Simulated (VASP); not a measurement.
The system is K.

```
K
1.0
     4.52498    0.00000    0.00000
    -1.50833    4.26619    0.00000
    -1.50833   -2.13310    3.69463
K
1
Direct
  0.00000 0.00000 0.00000
```

- Program: VASP 6.6.1
- Task: relaxation of volume and atoms at fixed shape
- Functional: r2SCAN
- Potentials or basis: VASP PAW PBE potentials, release 64 (K_sv)
- Cutoff: 550 eV
- k mesh: 6 × 6 × 6
- Occupations: fermi-dirac, width 0.1 eV
- Spin: no spin polarisation

At the start: pressure 0.3 GPa; volume 71.32 Å³/atom.

How do energy, volume and symmetry change on relaxing?

Over 3 steps the energy falls by 4.6 meV/atom and the volume is 76.82 Å³/atom (+7.7 %); space group Im-3m (No. 229, to 0.1 Å) before and after.

Step by step:
```tsv
step	energy change (eV)	largest force (eV/Å)	pressure (GPa)	volume (Å³)
1	0.0000	0.0000	0.29	71.32
2	-0.0021	0.0000	0.22	72.67
3	-0.0046	0.0000	0.00	76.82
```

Final structure:
```yaml
crystal:
  lattice:
    - [4.63828, 0.00000, 0.00000]
    - [-1.54609, 4.37301, 0.00000]
    - [-1.54609, -2.18650, 3.78714]
  atoms:
    - { symbol: K, position: [0.00000, 0.00000, 0.00000] }
```

Caveat: the PAW data sets were made with another functional, which shifts forces and pressure a little.

Timing: the r2SCAN cell relaxation behind this needed 3.4 min of wall time on one MPI rank of Intel Xeon 8481C. Launch command: `mpirun -np 1 vasp_std > vasp.out`. The host was shared with other jobs, which can slow a run.
